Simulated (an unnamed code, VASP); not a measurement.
**Fe in VASP and in the unnamed code**

```
Fe
1.0
    -1.41239    1.41239    1.41239
     1.41239   -1.41239    1.41239
     1.41239    1.41239   -1.41239
Fe
1
Direct
  0.00000 0.00000 0.00000
```

Alike in both runs: task single point; functional PBEsol; k mesh 26 × 26 × 26; occupations fermi-dirac, width 0.05 eV; collinear spin.

|  | VASP | unnamed code |
| --- | --- | --- |
| version | VASP 6.6.1 | unnamed code |
| potentials or method | VASP PAW PBE potentials, release 64 (Fe) | plane waves (420 eV) with PAW, scalar-relativistic |
| plane-wave cutoff (eV) | 520 | 420 |
| valence electrons in the cell | 8 | 16 |

The unnamed code gave:

```
pressure (GPa)                                                : -8.3
net moment per atom (μB)                                      : 2.16
size of the moment on the site where the two differ most (μB) : 2.19
```

Question: Estimate VASP's values.

Answer: Pressure (GPa): -8.1; net moment per atom (μB): 2.17; size of the moment on the site where the two differ most (μB): 2.16.

VASP's potentials were made for PBE, not for PBEsol, and the unnamed code warns of the same on its side. Site moments also hang on the region over which each program counts them. With one functional, cell and mesh, what is left measures potentials, basis and numerics. VASP's potentials hold 8 valence electrons a cell and the unnamed code's 16, so a difference there can come from the potentials and not from the codes.
